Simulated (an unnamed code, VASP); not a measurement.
# TePtW5 in VASP and in the unnamed code

```
Te Pt W
1.0
     2.72811    1.57508    4.87056
    -2.72811    1.57508    4.87056
     0.00000   -3.15015    4.87056
Te Pt W
1 1 5
Direct
  0.50000 0.50000 0.50000
  0.00000 0.00000 0.00000
  0.68076 0.68076 0.68076
  0.31924 0.31924 0.31924
  0.00000 0.00000 0.50000
  0.50000 0.00000 0.00000
  0.00000 0.50000 0.00000
```

Alike in both runs: functional PBE; k mesh 3 × 3 × 3; occupations gaussian, width 0.2 eV; no spin polarisation.

The unnamed code relaxed the structure, and its values are those at the end. VASP's run is a single point on that final structure, the one shown.

|  | VASP | unnamed code |
| --- | --- | --- |
| version | VASP 6.6.1 | unnamed code |
| potentials or method | VASP PAW PBE potentials, release 64 (Te, Pt, W_sv) | scalar-relativistic, plane waves, PAW |
| plane-wave cutoff (eV) | 500 | 420 |
| valence electrons in the cell | 86 | 104 |

|  | VASP | unnamed code | unnamed code less VASP |
| --- | --- | --- | --- |
| gap on the k mesh at the Fermi level (eV) | none | none | - |
| pressure (GPa) | 0.3 | 0.0 | -0.23 |
| rms of the force components (eV/Å) | 0.004 | 0.001 | -0.0033 |

A gap of «none» marks a metal or a gap that the smearing closes. VASP's potentials hold 86 valence electrons a cell and the unnamed code's 104, so a difference there can come from the potentials and not from the codes.

The k mesh is coarse, so the values compare programs but aren't converged. Spin-orbit coupling is off throughout.

Run times:

- unnamed code: 86 s of wall time on 1 thread of an Intel Xeon Platinum 8375C (Ice Lake), started by `dft run input.yaml --threads 1 --pin off --max-ram 2560MiB --backend cpu --events-out ev --progress --plain --runs-dir out`.

Each run was timed once on a shared host, so it is rough. The unnamed code's time covers its whole relaxation, of 17 steps. The unnamed code was a development build.
